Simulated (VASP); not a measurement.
# Cr in VASP: a series of runs, part 2 of 2

VASP 6.6.1. The steps go on from the part before.

## Step 3: Single point, PBE

This run uses another cell than the first one: it holds 1 atom, not 4.

The input, INCAR:

```
ALGO = Normal
EDIFF = 1E-6
ENCUT = 520
GGA = PE
ISIF = 2
ISMEAR = 0
LASPH = T
LCHARG = F
LREAL = F
LWAVE = F
NBANDS = 12
NELM = 80
PREC = Accurate
SIGMA = 0.1
```

The input, KPOINTS:

```
k-points
0
Gamma
  28 28 28
```

The input, POSCAR:

```
Cr
1.0
   -1.4240027785      1.4240027785      1.4240027785
    1.4240027785     -1.4240027785      1.4240027785
    1.4240027785      1.4240027785     -1.4240027785
Cr
1
Direct
    0.0000000000      0.0000000000      0.0000000000
```

Potentials or basis: VASP PAW PBE potentials, release 64 (Cr_pv).

Run with:

```
$ cat potpaw_PBE.64/Cr_pv/POTCAR > POTCAR
$ mpirun -np 1 vasp_std > vasp.out
```

OUTCAR:

```text
EDIFF = 1E-6
   ENCUT = 520
   GGA = PE
   ISIF = 2
   ISMEAR = 0
   LASPH = T
   LREAL = F
   NELM = 80
   PREC = Accurate

 ion  position               nearest neighbor table
   1  0.000  0.000  0.000-

  LATTYP: Found a body centered cubic cell.
 ALAT       =     2.8480055570

  Lattice vectors:

 A1 = (  -1.4240027785,   1.4240027785,   1.4240027785)
 A2 = (   1.4240027785,  -1.4240027785,   1.4240027785)
 A3 = (   1.4240027785,   1.4240027785,  -1.4240027785)

Analysis of symmetry for initial positions (statically):
=====================================================================
 Subroutine PRICEL returns:
 Original cell was already a primitive cell.

 Routine SETGRP: Setting up the symmetry group for a
 body centered cubic supercell.

 Subroutine GETGRP returns: Found 48 space group operations
 (whereof 48 operations were pure point group operations)
 out of a pool of 48 trial point group operations.

The static configuration has the point symmetry O_h .

Analysis of symmetry for dynamics (positions and initial velocities):
=====================================================================
 Subroutine PRICEL returns:
 Original cell was already a primitive cell.

 Routine SETGRP: Setting up the symmetry group for a
 body centered cubic supercell.

 Subroutine GETGRP returns: Found 48 space group operations
 (whereof 48 operations were pure point group operations)
 out of a pool of 48 trial point group operations.

The dynamic configuration has the point symmetry O_h .

 Subroutine INISYM returns: Found 48 space group operations
 (whereof 48 operations are pure point group operations),
 and found     1 'primitive' translations

----------------------------------------------------------------------------------------

                                     Primitive cell

  volume of cell :      11.5503

[... 106 lines left out ...]
     AMIX_MAG =   1.60;   BMIX_MAG =  1.00
  volume/ion in A,a.u.               =      11.55        77.95
  Fermi-wavevector in a.u.,A,eV,Ry     =   1.658076  3.133309 37.405351  2.749216
  Thomas-Fermi vector in A             =   2.745719
   LORBIT       =      0    0 simple, 1 ext, 2 COOP (PROOUT), +10 PAW based schemes
   GGA     = PE    functional components
   LHFCALC =     F    Hartree Fock is set to
   AEXX    =    0.0000 exact exchange contribution
   IVDW    =     0    specifies the selected vdW correction
   LEPSILON=     F    determine dielectric tensor
   LRPA    =     F    only Hartree local field effects (RPA)
 non-spin polarized calculation
 Gauss-broadening in eV      SIGMA  =   0.10
  energy-cutoff  :      520.00
  volume of cell :       11.55
 maximum number of plane-waves:       325
   NGX =  9   NGY =  9   NGZ =  9

 number of electron      11.9999994 magnetization

 Free energy of the ion-electron system (eV)
  ---------------------------------------------------
  ext. energy  EPLUGINS =         0.00000000
  ---------------------------------------------------
  free energy    TOTEN  =        -9.51791180 eV

  energy without entropy =       -9.51474570  energy(sigma->0) =       -9.51632875

 E-fermi :  11.0002     XC(G=0): -13.6745

 val. band max:       10.9854959038   @ k =  -0.2500   0.3571   0.1429
 cond. band min:      11.0008949784   @ k =   0.5000   0.5000   0.2857
 fundamental gap:      0.0153990746
 Fermi energy:        11.0002191405

 k-point     1 :       0.0000    0.0000    0.0000
  band No.  band energies     occupation
      1     -31.7563      2.00000
      2     -31.7563      2.00000
      3     -31.7563      2.00000
      4       3.1160      2.00000
      5      10.0597      2.00000
      6      10.0597      2.00000
      7      10.0597      2.00000
      8      12.1133      0.00000
      9      12.1133      0.00000
     10      18.0763      0.00000
     11      33.2762      0.00000
     12      33.2762      0.00000
[... 331 lines left out ...]
 k-point    24 :       0.3214    0.0357    0.0000
  band No.  band energies     occupation
      1     -32.4644      2.00000
      2     -31.9798      2.00000
      3     -31.7656      2.00000
      4       6.3861      2.00000
      5       8.8472      2.00000
      6      10.1082      2.00000
      7      11.9422      0.00000
      8      12.3583      0.00000
      9      12.8209      0.00000
     10      18.0746      0.00000
     11      24.5225      0.00000
     12      29.3140      0.00000

 [... further k-points ...]
[... 5 lines left out ...]
  --------------------------------------------------------------------------------------
  -------------------------------------------------------------------------------------
  Total       -0.0370480     -0.0370480     -0.0370480      0.0000000     -0.0000000      0.0000000
  in kB       -5.1390524     -5.1390524     -5.1390524      0.0000000     -0.0000000      0.0000000
  external PRESSURE =      -5.1390524 kB  Pullay stress =       0.0000000 kB

 VOLUME and BASIS-vectors are now :
 -----------------------------------------------------------------------------
  energy-cutoff  :      520.00
  volume of cell :       11.55
      direct lattice vectors                 reciprocal lattice vectors
    -1.424002779  1.424002779  1.424002779     0.000000000  0.351122910  0.351122910
     1.424002779 -1.424002779  1.424002779     0.351122910  0.000000000  0.351122910
     1.424002779  1.424002779 -1.424002779     0.351122910  0.351122910  0.000000000

 POSITION                                       TOTAL-FORCE (eV/Angst)
 -----------------------------------------------------------------------------------
      0.00000      0.00000      0.00000        -0.000000     -0.000000      0.000000
 -----------------------------------------------------------------------------------
    total drift:                                0.000000     -0.000000      0.000000

  FREE ENERGIE OF THE ION-ELECTRON SYSTEM (eV)
  ---------------------------------------------------
  free  energy   TOTEN  =        -9.5179117970 eV

  energy  without entropy=       -9.5147456997  energy(sigma->0) =       -9.51632875
```

Wall time 28 s (1 thread of AMD EPYC 9R45 (Zen 5), shared host); peak memory 0.16 GiB.

What came out:

- Free energy: -9.5179 eV
- Pressure: -0.5 GPa
- Band gap on the k mesh: zero (band 6 reaches 13.41 eV, above the bottom of band 7 at 10.06 eV)

Caveat: the run has no spin polarisation.

## Step 4: Single point, PBE

This run uses another cell than the first one: it holds 1 atom, not 4.

The input, INCAR:

```
SYSTEM = Cr
PREC = Accurate
ENCUT = 520
EDIFF = 1E-7
ISMEAR = 0
SIGMA = 0.1
LREAL = .FALSE.
LASPH = .TRUE.
NELM = 80
ALGO = Normal
ISIF = 2
LWAVE = .FALSE.
LCHARG = .FALSE.
GGA = PE
NBANDS = 12
```

The input, KPOINTS:

```
Automatic mesh
0
G
  26 26 26
  0 0 0
```

The input, POSCAR:

```
Cr
1.0
   -1.4240103897      1.4240103897      1.4240103897
    1.4240103897     -1.4240103897      1.4240103897
    1.4240103897      1.4240103897     -1.4240103897
Cr
1
Direct
    0.0000000000      0.0000000000      0.0000000000
```

Run with:

```
$ cat potpaw_PBE.64/Cr_pv/POTCAR > POTCAR
$ mpirun -np 1 vasp_std > vasp.out
```

Run time: 47 s. Hardware: 1 thread of Intel Xeon Platinum 8259CL at 2.50GHz (Skylake/Cascade Lake), shared host; peak memory 0.17 GiB.

Results (log left out):

```yaml
Free_energy: -9.5168 eV
Pressure: -0.5 GPa
Band_gap_on_the_k_mesh: zero (band 6 reaches 13.42 eV, above the bottom of band 7 at 10.06 eV)
```

Levels at points of the mesh, in eV from the Fermi level:
| k point | band 3 | band 4 | band 5 | band 6 | band 7 | band 8 | band 9 | band 10 |
| --- | --- | --- | --- | --- | --- | --- | --- | --- |
| (0.00, 0.00, 0.00) | -42.72 | -7.85 | -0.91 | -0.91 | -0.91 | 1.15 | 1.15 | 7.11 |
| (0.50, 0.00, 0.00) | -42.73 | -4.43 | -2.45 | 1.12 | 1.15 | 1.49 | 2.84 | 7.10 |
| (0.50, 0.50, 0.50) | -43.35 | -4.31 | -4.31 | 2.45 | 2.45 | 2.45 | 7.11 | 10.61 |

Caveat: the run has no spin polarisation.

## Step 5: Overview

| cell | k mesh | gap on the mesh (eV) | pressure (GPa) |
| --- | --- | --- | --- |
| a = 2.456, b = 2.456, c = 8.095 Å, angles 90.0, 90.0, 70.7°, 4 atoms | 6 × 6 × 4 | none | -0.3 |
| a = 2.466 Å, angles 109.5°, 1 atom | 28 × 28 × 28 | none | -0.5 |
| a = 2.466 Å, angles 109.5°, 1 atom | 26 × 26 × 26 | none | -0.5 |

Alike in all rows: task single point; level PBE; potentials or basis VASP PAW PBE potentials, release 64 (Cr_pv); no spin polarisation; cutoff (eV) 520; smearing gaussian 0.1 eV.

Caveats: some runs use coarse meshes; the run has no spin polarisation.

Absolute energies hang on the potentials; compare differences alone.
